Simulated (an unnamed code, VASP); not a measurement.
**Ba: VASP beside the unnamed code**

Contents of INCAR:

```
SYSTEM = Ba
ALGO = Normal
EDIFF = 1E-6
ENCUT = 520
GGA = RP
ISIF = 2
ISMEAR = -1
LASPH = .True.
LCHARG = .True.
LELF = .True.
LREAL = .False.
LVHAR = .True.
LWAVE = .False.
NBANDS = 28
NELM = 100
PREC = Accurate
SIGMA = 0.1
```

Contents of KPOINTS:

```
k-points
0
Gamma
  9 9 3
  0 0 0
```

POSCAR

```
Ba
1.0
    4.7870339135      0.0000000000      0.0000000000
   -2.3935169568      4.1456929779      0.0000000000
    0.0000000000      0.0000000000     15.6435332075
Ba
4
Direct
    0.0000000000      1.0000000000      1.0000000000
    0.0000000000      1.0000000000      0.5000000000
    0.3333333333      0.6666666667      0.2500000000
    0.6666666667      0.3333333333      0.7500000000
```

Input for the unnamed code:

```yaml
crystal:
  lattice:
    - [4.7870339135, 0.0, 0.0]
    - [-2.3935169568, 4.1456929779, 0.0]
    - [0.0, 0.0, 15.6435332075]
  atoms:
    - { symbol: Ba, position: [0.0, 1.0, 1.0] }
    - { symbol: Ba, position: [0.0, 1.0, 0.5] }
    - { symbol: Ba, position: [0.3333333333, 0.6666666667, 0.25] }
    - { symbol: Ba, position: [0.6666666667, 0.3333333333, 0.75] }
hamiltonian:
  xc: rpbe
  pseudopotentials:
    kind: paw
    paw:
      Ba: "pseudopotentials/Ba.paw"
basis:
  ecutwfc: 420
  fft_grid_basis: typed
kpoints:
  mp_grid: { grid: [9, 9, 3], shift: [0, 0, 0] }
magnetization:
  spin_polarized: false
scf:
  occupations: { method: fermi_dirac, width: 0.1 }
  lower_state_search: "off"
output:
  stress: true
```

Alike in both runs: task single point; functional RPBE; k mesh 9 × 9 × 3; occupations fermi-dirac, width 0.1 eV; no spin polarisation.

|  | VASP | unnamed code |
| --- | --- | --- |
| version | VASP 6.6.1 | unnamed code |
| potentials or method | VASP PAW PBE potentials, release 64 (Ba_sv) | plane waves (420 eV) with PAW, scalar-relativistic |
| plane-wave cutoff (eV) | 520 | 420 |
| valence electrons in the cell | 40 | 40 |

```csv
,VASP,unnamed code,unnamed code less VASP
pressure (GPa),-0.7,-0.7,-0.02
```

VASP's potentials were made for PBE, not for RPBE. With one functional, cell and mesh, what is left measures potentials, basis and numerics.

Neither program's run includes spin-orbit coupling.

Cost of the runs:

- unnamed code: 4.8 s of wall time on 2 threads of an Arm Neoverse V2.

Each time is that of a single run on a shared host, so it is rough. A run may also have computed things that aren't shown. The unnamed code was a development build.
